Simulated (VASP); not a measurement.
Crystal: Fe.

```
CELL_PARAMETERS angstrom
0.00000 1.79550 1.79550
1.79550 0.00000 1.79550
3.59100 3.59100 0.00000
ATOMIC_POSITIONS crystal
Fe 0.00000 0.00000 0.00000
Fe 0.00000 0.00000 0.50000
```

This isn't the form of Fe at room conditions, which is bcc.

Base run:

```yaml
Program: VASP 6.6.1
Functional: PBE
Potentials_or_basis: VASP PAW PBE potentials, release 64 (Fe)
Cutoff: 520 eV
k_mesh: 14 × 14 × 7
Occupations: fermi-dirac, width 0.1 eV
Spin: collinear spin, ferromagnetic start
Starting_moments: "[2.69, 2.69] μB"
```

Its results: pressure 4.7 GPa; net moment 4.88 μB per cell; site moments Fe +2.43 μB.

Task: The run is repeated on the same cell with these changes: spin from collinear spin, ferromagnetic start to collinear spin; moments at the start from [2.69, 2.69] to [0.0, 4.0]. What comes out?

Result: Pressure -16.4 GPa; net moment 1.80 μB per cell; site moments Fe -0.10, +1.90 μB.

Caveats: the cell stands under pressure (at least some runs); the cell stands under tension (at least some runs).

Time and hardware: of two timed runs behind this (PBE single point; inputs of 2 atoms), the shorter needed 1.8 min of wall time and the longer 2.8 min, on one MPI rank of AMD EPYC 9R45 (Zen 5). Launch command: `mpirun -np 1 vasp_std > vasp.out`. The hosts were shared with other jobs.
